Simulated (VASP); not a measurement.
Runs of VASP 6.6.1 on PbO. The structure is cubic, space group F-43m (No. 216). The conventional cell has a = 5.598 Å, b = 5.598 Å, c = 5.598 Å, α = 90.00°, β = 90.00°, γ = 90.00°. Pb (site symmetry -43m) has 4 O at 2.42 Å within 3.2 Å. O (site symmetry -43m) has 4 Pb at 2.42 Å within 3.2 Å. 

```tsv
level	potentials or basis	k mesh	cutoff (eV)	smearing	gap on the mesh (eV)	pressure (GPa)
r2SCAN	VASP PAW PBE potentials, release 64 (Pb_d, O)	6 × 6 × 6	660	methfessel-paxton 0.0904 eV	0.65	0.2
LDA	VASP PAW LDA potentials, release 64 (Pb_d, O)	4 × 4 × 4	600	gaussian 0.01 eV	0.33	(a)
r2SCAN	VASP PAW PBE potentials, release 64 (Pb_d, O)	6 × 6 × 6	660	gaussian 0.05 eV	0.65	0.2
r2SCAN	VASP PAW PBE potentials, release 64 (Pb_d, O)	6 × 6 × 6	660	gaussian 0.001 eV	0.65	0.2
r2SCAN	VASP PAW PBE potentials, release 64 (Pb_d, O)	6 × 6 × 6	660	gaussian 0.01 eV	0.65	0.2
```

Alike in all rows: task single point; no spin polarisation; cell as given.

Fill in the values left out.

(a) -3.1.

Caveats: some runs use coarse meshes; the structure was generated, so it needn't be the stable form of PbO; spin-orbit coupling is left out, which moves the levels of the heavy elements; the PAW data sets were made with another functional, which shifts forces and pressure a little (at least some runs).

A k mesh can miss the band edges, and the runs leave out spin-orbit coupling on Pb.

Wall-clock times with 2 atoms in the input: LDA single point, 8 s; r2SCAN single point (4 runs), 36 s to 2.1 min each. They ran on one MPI rank of Intel Xeon (Emerald Rapids) or Intel Xeon 8481C. Launch command: `mpirun -np 1 vasp_std > vasp.out`. This isn't a like-for-like benchmark. The hosts were shared, so the times are rough.
